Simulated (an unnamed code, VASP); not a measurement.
**Sc3BN2: VASP beside the unnamed code**

```xyz
6
Lattice="4.8468 0.0000 0.0000 0.0000 4.8468 0.0000 0.0000 0.0000 4.2667" Properties=species:S:1:pos:R:3 pbc="T T T"
Sc    2.4234    0.0000    2.1334
Sc    0.0000    2.4234    2.1334
Sc    0.0000    0.0000    0.0000
B     0.0000    0.0000    2.1334
N     2.4234    0.0000    0.0000
N     0.0000    2.4234    0.0000
```

Alike in both runs: task single point; functional PBE; k mesh 4 × 4 × 4; occupations gaussian, width 0.1 eV; collinear spin.

```csv
,VASP,unnamed code
version,VASP 6.6.1,unnamed code
potentials or method,"VASP PAW PBE potentials, release 64 (Sc_sv, B, N)","scalar-relativistic, plane waves, PAW"
plane-wave cutoff (eV),520,420
valence electrons in the cell,46,46
```

```csv
,VASP,unnamed code,unnamed code less VASP
gap on the k mesh at the Fermi level (eV),none,none,-
pressure (GPa),0.4,0.0,-0.36
"traceless stress, the component that is largest in VASP (GPa)",0.43,-0.03,-0.455
net moment per atom (μB),0.00,0.00,-0.001
```

A gap of «none» marks a metal or a gap that the smearing closes. The functional is the same, so the differences come from potentials, cutoffs and numerics. The unnamed code's warnings: seeded moment not kept.

The k mesh is coarse, so the values compare programs but aren't converged.

Time and hardware:

|  | VASP | unnamed code |
| --- | --- | --- |
| wall time | not given | 68 s |
| run on | 1 core | 1 thread |
| processor | Intel Xeon Platinum 8375C (Ice Lake) | AMD EPYC (Zen 3) |
| launch command | `mpirun -np 1 vasp_std > vasp.out` | `dft run input.yaml --threads 1 --pin off --max-ram 2560MiB --backend cpu --events-out ev --progress --plain --runs-dir out` |

Each run was timed once on a shared host, so it is rough. A time includes anything else that the run computed. The unnamed code was a development build. These times show the scale of the cost.
